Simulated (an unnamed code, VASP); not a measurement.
# One calculation of Si4C3, two programs

```
Si C
1.0
     3.14190    0.00000    0.00000
    -1.57095    2.72097    0.00000
     0.00000    0.00000   18.78128
Si C
8 6
Cartesian
  1.5710 0.9070 4.9673
  0.0000 1.8140 2.4556
  0.0000 0.0000 -0.0543
  0.0000 1.8140 15.0306
  1.5710 0.9070 12.5038
  0.0000 0.0000 7.4770
  0.0000 1.8140 9.9859
  0.0000 1.8140 17.4030
  0.0000 1.8140 4.3403
  0.0000 0.0000 1.8359
  1.5710 0.9070 14.4335
  0.0000 1.8140 11.8980
  1.5710 0.9070 6.8599
  0.0000 0.0000 9.3790
```

Alike in both runs: functional PBE; k mesh 6 × 6 × 1; occupations gaussian, width 0.2 eV; no spin polarisation.

The unnamed code relaxed the structure, and its values are those at the end. VASP's run is a single point on that final structure, the one shown.

|  | VASP | unnamed code |
| --- | --- | --- |
| version | VASP 6.6.1 | unnamed code |
| potentials or method | VASP PAW PBE potentials, release 64 (Si, C) | scalar-relativistic, plane waves, PAW |
| plane-wave cutoff (eV) | 520 | 420 |
| valence electrons in the cell | 56 | 56 |

```tsv
	VASP	unnamed code	unnamed code less VASP
gap on the k mesh at the Fermi level (eV)	none	none	-
pressure (GPa)	-0.1	-0.1	+0.06
rms of the force components (eV/Å)	0.004	0.003	-0.0013
```

A gap of «none» marks a metal or a gap that the smearing closes.

The k mesh is coarse, so the values compare programs but aren't converged.

Time and hardware:

- unnamed code: 56 s of wall time on 1 thread of an Intel Xeon Platinum 8259CL (Skylake/Cascade Lake), started by `dft run input.yaml --threads 1 --pin off --max-ram 2560MiB --backend cpu --events-out ev --progress --plain --runs-dir out`.

Each time is that of a single run on a shared host, so it is rough. The unnamed code's time covers its whole relaxation, of 8 steps. The unnamed code was a development build.
